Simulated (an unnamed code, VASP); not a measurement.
One calculation of Ga4PN3, two programs

```xyz
8
Lattice="4.7463 0.0000 0.0000 0.0000 4.7463 0.0000 0.0000 0.0000 4.7463" Properties=species:S:1:pos:R:3 pbc="T T T"
N     2.3732    0.0000    0.0000
N     0.0000    2.3732    0.0000
N     0.0000    0.0000    2.3732
Ga    1.0948    3.6515    3.6515
Ga    3.6515    1.0948    3.6515
Ga    3.6515    3.6515    1.0948
Ga    1.0948    1.0948    1.0948
P     2.3732    2.3732    2.3732
```

Alike in both runs: task single point; functional HSE06; k mesh 4 × 4 × 4; occupations fermi-dirac, width 0.02 eV; no spin polarisation.

|  | VASP | unnamed code |
| --- | --- | --- |
| version | VASP 6.6.1 | unnamed code |
| potentials or method | VASP PAW PBE potentials, release 64 (N, Ga_d, P) | plane waves, PAW |
| plane-wave cutoff (eV) | 520 | 420 |
| valence electrons in the cell | 72 | 72 |

The unnamed code gave:

```
pressure (GPa)                     : 0.2
rms of the force components (eV/Å) : 0.024
```

Task: Estimate VASP's values.

Result: Pressure (GPa): 0.1; rms of the force components (eV/Å): 0.001.

The unnamed code's warnings: stress exchange threshold loose, stress scf threshold loose.

How long it took:

|  | VASP | unnamed code |
| --- | --- | --- |
| wall time | not given | 30 s |
| run on | 4 cores (one MPI rank each) | 2 threads |
| processor | Intel Xeon Platinum 8259CL (Skylake/Cascade Lake) | AMD EPYC 7R13 (Zen 3) |
| GPUs | none | 1 NVIDIA H100 GPU |
| launch command | `mpirun -np 4 vasp_std > vasp.out` | not recorded |

Each time is that of a single run on a host shared with other jobs, which can slow it. A time includes anything else that the run computed. The unnamed code was a development build. These times show the scale of the cost.
